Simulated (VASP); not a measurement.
## Sc: single point with r2SCAN

Sc:

```
Sc
1.0
     5.08648    0.00000    0.00000
    -2.54324    4.40502    0.00000
     0.00000    0.00000    4.82405
Sc
4
Direct
  0.00000 0.00000 0.25000
  0.00000 0.00000 0.75000
  0.33333 0.66667 0.75000
  0.66667 0.33333 0.25000
```

```yaml
Program: VASP 6.6.1
Task: single point
Functional: r2SCAN
Potentials_or_basis: VASP PAW PBE potentials, release 64 (Sc_sv)
Cutoff: 520 eV
k_mesh: 6 × 6 × 4
Occupations: gaussian, width 0.1 eV
Spin: no spin polarisation
```

- Pressure: 0.2 GPa
- Band gap on the k mesh: zero (filled and empty bands touch)

Stress tensor (GPa, compression positive):
```
0.11 0.00 0.00
0.00 0.11 0.00
0.00 0.00 0.51
```

Levels at points of the mesh, in eV from the Fermi level:
```tsv
k point	band 20	band 21	band 22	band 23	band 24	band 25
(0.00, 0.00, 0.00)	-0.49	-0.35	0.01	0.01	0.24	0.24
(0.50, 0.00, 0.00)	-1.21	-1.21	-0.10	0.30	0.42	0.88
(0.00, 0.00, 0.50)	-0.42	-0.42	-0.42	0.97	0.97	0.97
(0.50, 0.00, 0.50)	-1.31	-0.33	-0.33	0.08	0.08	0.64
```

Run time: 5.2 min on 1 thread of AMD EPYC 7R43 64-Core Processor (Zen 3), with other jobs on the host, peak memory 0.22 GiB.

Caveat: the PAW data sets were made with another functional, which shifts forces and pressure a little.
